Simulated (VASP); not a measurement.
# Si2I (P4/nmm) in VASP: further runs, part 2 of 2

VASP 6.6.1. Earlier steps stand in the parts before.

### Step 3. Relaxation of cell and atoms, PBE

This run uses another cell than the first one, of 22.93 Å³/atom.

Contents of INCAR:

```
SYSTEM = Si2I
PREC     = Accurate       ! precision mode
ENCUT    = 600            ! plane-wave cutoff, eV
EDIFF    = 1E-6           ! SCF threshold, eV
ISMEAR   = 0              ! smearing method
SIGMA    = 0.1            ! smearing width, eV
LREAL    = .False.        ! projectors in reciprocal space
LASPH    = .True.         ! aspherical terms in the spheres
NELM     = 60             ! most SCF steps
ALGO     = Normal         ! electronic algorithm
ISIF     = 3              ! what is computed and relaxed
LWAVE    = .False.        ! write WAVECAR
LCHARG   = .False.        ! write CHGCAR
GGA      = PE             ! functional
IBRION   = 2              ! ionic algorithm
NSW      = 90             ! ionic steps
EDIFFG   = -0.04          ! ionic threshold
```

Contents of KPOINTS:

```
Automatic mesh
0
Gamma
  6 6 2
  0 0 0
```

Contents of POSCAR:

```
Si2I
1.0
    3.6143769800      0.0000000000      0.0000000000
    0.0000000000      3.6143769800      0.0000000000
    0.0000000000      0.0000000000     10.5293492300
Si I
4 2
Direct
    0.5000000000      0.0000000000      0.7552999900
    0.0000000000      0.5000000000      0.2447000100
    0.5000000000      0.0000000000      0.0776000000
    0.0000000000      0.5000000000      0.9224000000
    0.5000000000      0.0000000000      0.3664999900
    0.0000000000      0.5000000000      0.6335000100
```

Potentials or basis: VASP PAW PBE potentials, release 64 (Si, I).

Command:

```sh
cat potpaw_PBE.64/Si/POTCAR potpaw_PBE.64/I/POTCAR > POTCAR
mpirun -np 1 vasp_std > vasp.out
```

OUTCAR:

```text
SYSTEM = Si2I
   PREC = Accurate
   ENCUT = 600
   EDIFF = 1E-6
   ISMEAR = 0
   LREAL = .False.
   LASPH = .True.
   NELM = 60
   ISIF = 3
   GGA = PE
   IBRION = 2
   NSW = 90
   EDIFFG = -0.04

 ion  position               nearest neighbor table
   1  0.500  0.000  0.755-   6 2.86   6 2.86   6 2.86   6 2.86   4 3.10   4 3.10   4 3.10   4 3.10

   2  0.000  0.500  0.245-   5 2.86   5 2.86   5 2.86   5 2.86   3 3.10   3 3.10   3 3.10   3 3.10

   3  0.500  0.000  0.078-   4 3.03   4 3.03   4 3.03   4 3.03   5 3.04   2 3.10   2 3.10   2 3.10
                             2 3.10
   4  0.000  0.500  0.922-   3 3.03   3 3.03   3 3.03   3 3.03   6 3.04   1 3.10   1 3.10   1 3.10
                             1 3.10
   5  0.500  0.000  0.366-   2 2.86   2 2.86   2 2.86   2 2.86   3 3.04
   6  0.000  0.500  0.634-   1 2.86   1 2.86   1 2.86   1 2.86   4 3.04

  LATTYP: Found a simple tetragonal cell.
 ALAT       =     3.6143769800
 C/A-ratio  =     2.9131851183

  Lattice vectors:

 A1 = (   3.6143769800,   0.0000000000,   0.0000000000)
 A2 = (   0.0000000000,   3.6143769800,   0.0000000000)
 A3 = (   0.0000000000,   0.0000000000,  10.5293492300)

Analysis of symmetry for initial positions (statically):
=====================================================================
 Subroutine PRICEL returns:
 Original cell was already a primitive cell.

 Routine SETGRP: Setting up the symmetry group for a
 simple tetragonal supercell.

 Subroutine GETGRP returns: Found 16 space group operations
 (whereof  8 operations were pure point group operations)
 out of a pool of 16 trial point group operations.

The static configuration has the point symmetry D_2d.
 The point group associated with its full space group is D_4h.

Analysis of symmetry for dynamics (positions and initial velocities):
=====================================================================
 Subroutine PRICEL returns:
 Original cell was already a primitive cell.

 Routine SETGRP: Setting up the symmetry group for a
 simple tetragonal supercell.

 Subroutine GETGRP returns: Found 16 space group operations
 (whereof  8 operations were pure point group operations)
 out of a pool of 16 trial point group operations.

The dynamic configuration has the point symmetry D_2d.
 The point group associated with its full space group is D_4h.

 Subroutine INISYM returns: Found 16 space group operations
 (whereof  8 operations are pure point group operations),
 and found     1 'primitive' translations

----------------------------------------------------------------------------------------

                                     Primitive cell

  volume of cell :     137.5525

  direct lattice vectors                    reciprocal lattice vectors
     3.614376980  0.000000000  0.000000000     0.276672856  0.000000000  0.000000000
     0.000000000  3.614376980  0.000000000     0.000000000  0.276672856  0.000000000
     0.000000000  0.000000000 10.529349230     0.000000000  0.000000000  0.094972631

  length of vectors
     3.614376980  3.614376980 10.529349230     0.276672856  0.276672856  0.094972631

  position of ions in fractional coordinates (direct lattice)
     0.500000000  0.000000000  0.755299990
     0.000000000  0.500000000  0.244700010
     0.500000000  0.000000000  0.077600000
     0.000000000  0.500000000  0.922400000
     0.500000000  0.000000000  0.366499990
     0.000000000  0.500000000  0.633500010

  ion indices of the primitive-cell ions
   primitive index   ion index
[... 65 lines left out ...]
   ISTART =      0    job   : 0-new  1-cont  2-samecut
   ICHARG =      2    charge: 1-file 2-atom 10-const
   ISPIN  =      1    spin polarized calculation?
   LNONCOLLINEAR =      F non collinear calculations
   LSORBIT =      F    spin-orbit coupling
   LASPH  =      T    aspherical Exc in radial PAW
   ENCUT  =  600.0 eV  44.10 Ry    6.64 a.u.   7.22  7.22 21.03*2*pi/ulx,y,z
   NELM   =     60;   NELMIN=  2; NELMDL= -5     # of ELM steps
   EDIFF  = 0.1E-05   stopping-criterion for ELM
   LREAL  =      F    real-space projection
   EDIFFG = -.4E-01   stopping-criterion for IOM
   NSW    =     90    number of steps for IOM
   IBRION =      2    ionic relax: 0-MD 1-quasi-New 2-CG
   NFREE  =      1    steps in history (QN), initial steepest desc. (CG)
   ISIF   =      3    stress and relaxation
   ISYM   =      2    0-nonsym 1-usesym 2-fastsym
   POTIM  = 0.5000    time-step for ionic-motion
   TEBEG  =    0.0;   TEEND  =   0.0 temperature during run
   PSTRESS=    0.0 pullay stress
   NELECT =      30.0000    total number of electrons
   NUPDOWN=      -1.0000    fix difference up-down
   EMIN   =  10.00;   EMAX   =-10.00  energy-range for DOS
   EFERMI =   0.00;   METHOD = LEGACY
   ISMEAR =     0;   SIGMA  =   0.10  broadening in eV -4-tet -1-fermi 0-gaus
   EFERMI_NEDOS =   21; number of points for ismear=-14 and -15
   IALGO  =     38    algorithm
   IMIX   =      4    mixing-type and parameters
     AMIX     =   0.40;   BMIX     =  1.00
     AMIX_MAG =   1.60;   BMIX_MAG =  1.00
  volume/ion in A,a.u.               =      22.93       154.71
  Fermi-wavevector in a.u.,A,eV,Ry     =   0.985430  1.862193 13.212240  0.971072
  Thomas-Fermi vector in A             =   2.116736
   LORBIT       =      0    0 simple, 1 ext, 2 COOP (PROOUT), +10 PAW based schemes
   GGA     = PE    functional components
   LHFCALC =     F    Hartree Fock is set to
   AEXX    =    0.0000 exact exchange contribution
   IVDW    =     0    specifies the selected vdW correction
   LEPSILON=     F    determine dielectric tensor
   LRPA    =     F    only Hartree local field effects (RPA)
 conjugate gradient relaxation of ions
 non-spin polarized calculation
 Gauss-broadening in eV      SIGMA  =   0.10
  energy-cutoff  :      600.00
  volume of cell :      137.55
 maximum number of plane-waves:      4640
 NGX is ok and might be reduce to    30

--------------------------------------- Ionic step        1  -------------------------------------------

 number of electron      30.0000002 magnetization

 Free energy of the ion-electron system (eV)
  ---------------------------------------------------
  ext. energy  EPLUGINS =         0.00000000
  ---------------------------------------------------
  free energy    TOTEN  =       -19.41641830 eV

  energy without entropy =      -19.39735616  energy(sigma->0) =      -19.40688723

------------------------ aborting loop because EDIFF is reached ----------------------------------------

  FORCE on cell =-STRESS in cart. coord.  units (eV):
  Direction    XX          YY          ZZ          XY          YZ          ZX
  --------------------------------------------------------------------------------------
  -------------------------------------------------------------------------------------
  Total        1.4016608      1.4016608      2.6821150      0.0000000      0.0000000      0.0000000
  in kB       16.3261994     16.3261994     31.2406131      0.0000000      0.0000000      0.0000000
  external PRESSURE =      21.2976707 kB  Pullay stress =       0.0000000 kB
[... 101 lines left out ...]
  FREE ENERGIE OF THE ION-ELECTRON SYSTEM (eV)
  ---------------------------------------------------
  free  energy   TOTEN  =       -19.9696557338 eV

  energy  without entropy=      -19.9525992404  energy(sigma->0) =      -19.96112749

 E-fermi :   7.3864     XC(G=0): -10.1748

 val. band max:        7.3620466860   @ k =   0.1667   0.0000   0.5000
 cond. band min:       7.4077615992   @ k =   0.1667   0.0000   0.0000
 fundamental gap:      0.0457149133
 Fermi energy:         7.3864478350

 k-point     1 :       0.0000    0.0000    0.0000
  band No.  band energies     occupation
      1      -7.0207      2.00000
      2      -6.3445      2.00000
      3      -5.7595      2.00000
      4      -2.8281      2.00000
      5       0.6149      2.00000
      6       3.8497      2.00000
[... 417 lines left out ...]
      6       0.7973      2.00000
[... 11 lines left out ...]
     18       6.9160      2.00000
     19       8.3287      0.00000

[... ionic steps 4 to 28 ...]

--------------------------------------- Ionic step       29  -------------------------------------------

 number of electron      29.9999996 magnetization

------------------------ aborting loop because EDIFF is reached ----------------------------------------
[... 75 lines left out ...]
--------------------------------------- Ionic step       31  -------------------------------------------

 number of electron      30.0000001 magnetization

 Free energy of the ion-electron system (eV)
  ---------------------------------------------------
  ext. energy  EPLUGINS =         0.00000000
  ---------------------------------------------------
  free energy    TOTEN  =       -22.39235531 eV

  energy without entropy =      -22.37074433  energy(sigma->0) =      -22.38154982

 E-fermi :   5.2266     XC(G=0):  -9.2869

 val. band max:        5.2149068953   @ k =   0.5000   0.5000   0.5000
 cond. band min:       5.3314014611   @ k =   0.0000   0.0000   0.5000
 fundamental gap:      0.1164945658
 Fermi energy:         5.2265547881

 k-point     1 :       0.0000    0.0000    0.0000
  band No.  band energies     occupation
      1      -8.0728      2.00000
      2      -7.8341      2.00000
      3      -7.6768      2.00000
      4      -5.0059      2.00000
      5      -0.5138      2.00000
      6       2.1618      2.00000
[... 462 lines left out ...]
  FREE ENERGIE OF THE ION-ELECTRON SYSTEM (eV)
  ---------------------------------------------------
  free  energy   TOTEN  =       -22.3923553095 eV

  energy  without entropy=      -22.3707443262  energy(sigma->0) =      -22.38154982

 reached required accuracy - stopping structural energy minimisation
```

It took 15 min on 1 thread of Intel Xeon Platinum 8488C (Sapphire Rapids), shared host; peak memory 0.3 GiB.

Results:

```
Free energy                           : -22.3924 eV
Relaxed volume                        : 24.63 Å³/atom
Relaxed cell                          : a = 3.346 Å, b = 3.346 Å, c = 13.203 Å, α = 90.00°, β = 90.00°, γ = 90.00°
Space group after relaxing (to 0.1 Å) : P4/nmm (No. 129)
Energy gained by relaxing             : 496.0 meV/atom
Ionic steps                           : 31
Pressure after relaxing               : 0.0 GPa
Largest force after relaxing          : 0.019 eV/Å
Band gap on the k mesh                : zero (bands 15 and 16 overlap by 3.06 eV)
```

Forces on the atoms (eV/Å):
```
Si   0.000  0.000  0.019
Si   0.000  0.000 -0.019
Si   0.000  0.000  0.016
Si   0.000  0.000 -0.016
I    0.000  0.000  0.006
I    0.000  0.000 -0.006
```

The path:
```
step  energy change (eV)  largest force (eV/Å)  pressure (GPa)  volume (Å³)
   1              0.0000                1.5658            2.13       137.55
   2             -0.3563                1.3828           -1.00       143.70
   3             -0.5532                1.1179           -3.82       151.29
   4             -0.8276                0.9929           -3.62       147.53
   5             -1.4597                0.9448           -2.58       136.51
   6             -1.2236                2.4647           12.41       115.65
   7             -1.7137                1.0171           -1.19       131.18
   8             -1.8716                1.0118            3.46       123.31
   9             -1.8789                0.8434            1.82       125.44
  10             -1.8827                0.8987            2.40       124.62
  11             -2.1772                1.0732            3.12       126.09
  12             -2.2129                1.2319            3.66       126.51
  13             -2.6449                0.6657           -1.37       139.78
  14             -2.6589                0.6041           -1.91       142.09
  15             -2.8121                0.4077           -0.11       139.91
  16             -2.8378                0.3199            1.16       138.66
  17             -2.9309                0.2140            0.11       142.46
  18             -2.9325                0.2010            0.02       142.90
  19             -2.9325                0.1984            0.00       142.99
  20             -2.9452                0.1583           -0.16       143.93
  21             -2.9532                0.1999           -0.36       145.51
  22             -2.9608                0.1522           -0.12       145.23
  23             -2.9643                0.0920            0.21       144.89
  24             -2.9672                0.0828            0.07       145.46
  25             -2.9710                0.0587           -0.32       147.13
  26             -2.9732                0.0685           -0.14       146.99
  27             -2.9736                0.0908            0.31       146.61
  28             -2.9744                0.0809            0.10       146.78
  29             -2.9752                0.0429            0.12       146.95
  30             -2.9756                0.0143            0.15       147.17
  31             -2.9759                0.0188            0.00       147.79
```

Final structure:
```cif
data_structure
_symmetry_space_group_name_H-M 'P 1'
_symmetry_Int_Tables_number 1
_cell_length_a 3.3457
_cell_length_b 3.3457
_cell_length_c 13.2026
_cell_angle_alpha 90.000
_cell_angle_beta 90.000
_cell_angle_gamma 90.000
_cell_volume 147.79
loop_
_atom_site_label
_atom_site_type_symbol
_atom_site_fract_x
_atom_site_fract_y
_atom_site_fract_z
_atom_site_occupancy
Si1 Si 0.50000 0.00000 0.86822 1
Si2 Si 0.00000 0.50000 0.13178 1
Si3 Si 0.50000 0.00000 0.06034 1
Si4 Si 0.00000 0.50000 0.93966 1
I1 I 0.50000 0.00000 0.34375 1
I2 I 0.00000 0.50000 0.65625 1
```

Caveat: a cell axis changed by over 15 % at a fixed basis, so the end point is rough; spin-orbit coupling is left out, which moves the levels of the heavy elements; this functional lacks dispersion, which binds layers or chains, so the pressure and a relaxed spacing across them are unreliable.

### Step 4. Relaxation of cell and atoms, PBE

This run uses another cell than the first one, of 25.33 Å³/atom.

Contents of INCAR:

```
PREC = Accurate
ENCUT = 600
EDIFF = 1E-7
ISMEAR = 0
SIGMA = 0.1
LREAL = False
LASPH = True
NELM = 100
ALGO = Normal
ISIF = 3
LWAVE = False
LCHARG = False
GGA = PE
IBRION = 2
NSW = 100
EDIFFG = -0.01
```

Contents of KPOINTS:

```
Automatic mesh
0
Gamma
  10 10 4
```

Contents of POSCAR:

```
Si2I
1.0
    3.6001290940      0.0000000000      0.0000000000
    0.0000000000      3.6001290940      0.0000000000
    0.0000000000      0.0000000000     11.7255481034
Si I
4 2
Direct
    0.5000000000      0.0000000000      0.9082813286
    0.0000000000      0.5000000000      0.0917186714
    0.5000000000      0.0000000000      0.1216276206
    0.0000000000      0.5000000000      0.8783723794
    0.5000000000      0.0000000000      0.3416301830
    0.0000000000      0.5000000000      0.6583698170
```

Command:

```sh
cat potpaw_PBE.64/Si/POTCAR potpaw_PBE.64/I/POTCAR > POTCAR
mpirun -np 1 vasp_std > vasp.out
```

It took 8.3 min on 1 thread of Intel Xeon Platinum 8488C (Sapphire Rapids), shared host; peak memory 0.42 GiB.

It converged, with:

```yaml
Free_energy: -22.8545 eV
Relaxed_volume: 25.54 Å³/atom
Relaxed_cell: a = 3.623 Å, b = 3.623 Å, c = 11.673 Å, α = 90.00°, β = 90.00°, γ = 90.00°
Space_group_after_relaxing_to_0.1_Å: P4/nmm (No. 129)
Energy_gained_by_relaxing: 1.0 meV/atom
Ionic_steps: 5
Pressure_after_relaxing: 0.0 GPa
Largest_force_after_relaxing: 0.009 eV/Å
Band_gap_on_the_k_mesh: zero (bands 15 and 16 overlap by 3.24 eV)
```

Forces on the atoms (eV/Å):
```
Si   0.000  0.000  0.009
Si   0.000  0.000 -0.009
Si   0.000  0.000  0.007
Si   0.000  0.000 -0.007
I    0.000  0.000  0.002
I    0.000  0.000 -0.002
```

Step by step:
| step | energy change (eV) | largest force (eV/Å) | pressure (GPa) | volume (Å³) |
| --- | --- | --- | --- | --- |
| 1 | 0.0000 | 0.0688 | 0.30 | 151.97 |
| 2 | -0.0058 | 0.0200 | 0.06 | 153.02 |
| 3 | -0.0061 | 0.0114 | 0.00 | 153.28 |
| 4 | -0.0061 | 0.0121 | 0.01 | 153.26 |
| 5 | -0.0061 | 0.0094 | 0.00 | 153.26 |

Final structure:
```cif
data_structure
_symmetry_space_group_name_H-M 'P 1'
_symmetry_Int_Tables_number 1
_cell_length_a 3.6234
_cell_length_b 3.6234
_cell_length_c 11.6734
_cell_angle_alpha 90.000
_cell_angle_beta 90.000
_cell_angle_gamma 90.000
_cell_volume 153.26
loop_
_atom_site_label
_atom_site_type_symbol
_atom_site_fract_x
_atom_site_fract_y
_atom_site_fract_z
_atom_site_occupancy
Si1 Si 0.50000 0.00000 0.90858 1
Si2 Si 0.00000 0.50000 0.09142 1
Si3 Si 0.50000 0.00000 0.12200 1
Si4 Si 0.00000 0.50000 0.87800 1
I1 I 0.50000 0.00000 0.34131 1
I2 I 0.00000 0.50000 0.65869 1
```

Levels at points of the mesh, in eV from the Fermi level:
```csv
k point,band 11,band 12,band 13,band 14,band 15,band 16,band 17,band 18,band 19
"(0.00, 0.00, 0.00)",-1.16,-1.16,-0.47,-0.47,0.39,0.39,0.84,2.12,2.85
"(0.50, 0.00, 0.00)",-0.42,-0.42,-0.14,-0.14,0.52,0.52,2.21,2.21,2.35
"(0.50, 0.50, 0.00)",-3.33,-3.33,-2.72,-2.72,-2.50,-2.50,0.97,0.97,2.77
"(0.00, 0.00, 0.50)",-1.22,-1.22,-0.32,-0.32,0.28,0.28,1.30,2.12,2.71
"(0.50, 0.00, 0.50)",-0.44,-0.44,-0.42,-0.42,0.52,0.52,2.22,2.22,2.27
"(0.50, 0.50, 0.50)",-3.09,-3.09,-2.74,-2.74,-2.72,-2.72,1.09,1.09,3.02
```

Caveat: spin-orbit coupling is left out, which moves the levels of the heavy elements; this functional lacks dispersion, which binds layers or chains, so the pressure and a relaxed spacing across them are unreliable.

### Step 5. The runs side by side

| task | cell | k mesh | cutoff (eV) | gap on the mesh (eV) | pressure (GPa) | relaxed volume (Å³/atom) | largest force (eV/Å) |
| --- | --- | --- | --- | --- | --- | --- | --- |
| single point | a = 3.623, b = 3.623, c = 11.687 Å, 6 atoms, atomic positions A | 10 × 10 × 4 | 520 | none | 0.0 | - | 0.01 |
| relaxation of cell and atoms | relaxed from a = 3.614, b = 3.614, c = 10.529 Å, 6 atoms, atomic positions B | 6 × 6 × 2 | 600 | none | 0.0 | 24.63 | 0.02 |
| relaxation of cell and atoms | relaxed from a = 3.600, b = 3.600, c = 11.726 Å, 6 atoms, atomic positions C | 10 × 10 × 4 | 600 | none | 0.0 | 25.54 | 0.01 |

Alike in all rows: level PBE; potentials or basis VASP PAW PBE potentials, release 64 (Si, I); no spin polarisation; smearing gaussian 0.1 eV.

Caveats: spin-orbit coupling is left out, which moves the levels of the heavy elements; this functional lacks dispersion, which binds layers or chains, so the pressure and a relaxed spacing across them are unreliable; a cell axis changed by over 15 % at a fixed basis, so the end point is rough (at least some runs).

Absolute energies hang on the potentials; compare differences alone.

The gap in the log of VASP goes by the Fermi energy; the results here count the filled bands.